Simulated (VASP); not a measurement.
Write the native input for VASP 6.6.1 that does the following.

* Task: relaxation of the atoms
* Functional: PBE
* Potentials or basis: VASP PAW PBE potentials, release 64 (Ag, P)
* Cutoff: 520 eV
* k mesh: 4 × 4 × 3
* Occupations: fermi-dirac, width 0.1 eV
* Spin: no spin polarisation
* Dipole correction: no
* Further INCAR settings: ALGO = Normal; EDIFF = 1e-06; IBRION = 2; EDIFFG = -0.01; NSW = 60

The structure of AgP4 lies in POSCAR:

```
AgP4
1.0
    5.4132190000      0.0000000000      0.0000000000
    2.7066090000     -5.6745570000      0.0000000000
    2.0902180000      0.0000000000     -5.5491760000
Ag P
2 8
Direct
    0.0624100000      0.8751800000      0.7500000000
    0.9375900000      0.1248200000      0.2500000000
    0.3623600000      0.8228200000      0.3220300000
    0.8148200000      0.8228200000      0.1779700000
    0.6376400000      0.1771800000      0.6779700000
    0.1851800000      0.1771800000      0.8220300000
    0.4950300000      0.5577000000      0.8100400000
    0.9472700000      0.5577000000      0.6899600000
    0.5049700000      0.4423000000      0.1899600000
    0.0527300000      0.4423000000      0.3100400000
```

One way to write it, as run:

INCAR

```
SYSTEM = AgP4
ALGO     = Normal         ! electronic algorithm
EDIFF    = 1E-6           ! SCF threshold, eV
EDIFFG   = -0.01          ! ionic threshold
ENCUT    = 520            ! plane-wave cutoff, eV
GGA      = PE             ! functional
IBRION   = 2              ! ionic algorithm
ISIF     = 2              ! what is computed and relaxed
ISMEAR   = -1             ! smearing method
LASPH    = .True.         ! aspherical terms in the spheres
LCHARG   = .False.        ! write CHGCAR
LREAL    = .False.        ! projectors in reciprocal space
LWAVE    = .False.        ! write WAVECAR
NELM     = 80             ! most SCF steps
NSW      = 60             ! ionic steps
PREC     = Accurate       ! precision mode
SIGMA    = 0.1            ! smearing width, eV
```

KPOINTS

```
k-points
0
Gamma
  4 4 3
  0 0 0
```

Potentials or basis: VASP PAW PBE potentials, release 64 (Ag, P).

Run with:

```sh
$ cat potpaw_PBE.64/Ag/POTCAR potpaw_PBE.64/P/POTCAR > POTCAR
$ mpirun -np 1 vasp_std > vasp.out
```

It gave:

* Energy gained by relaxing: 150.7 meV/atom
* Ionic steps: 27
* Pressure after relaxing: 11.2 GPa
* Largest force after relaxing: 0.008 eV/Å
* Band gap on the k mesh: zero (bands 31 and 32 overlap by 1.80 eV)

Caveat: the k points lie up to 0.38 Å⁻¹ apart, too coarse for converged energies and pressures of a metal.

Run time: 32 min on 1 thread of AMD EPYC (Zen 3), on a shared host, peak memory 0.31 GiB.
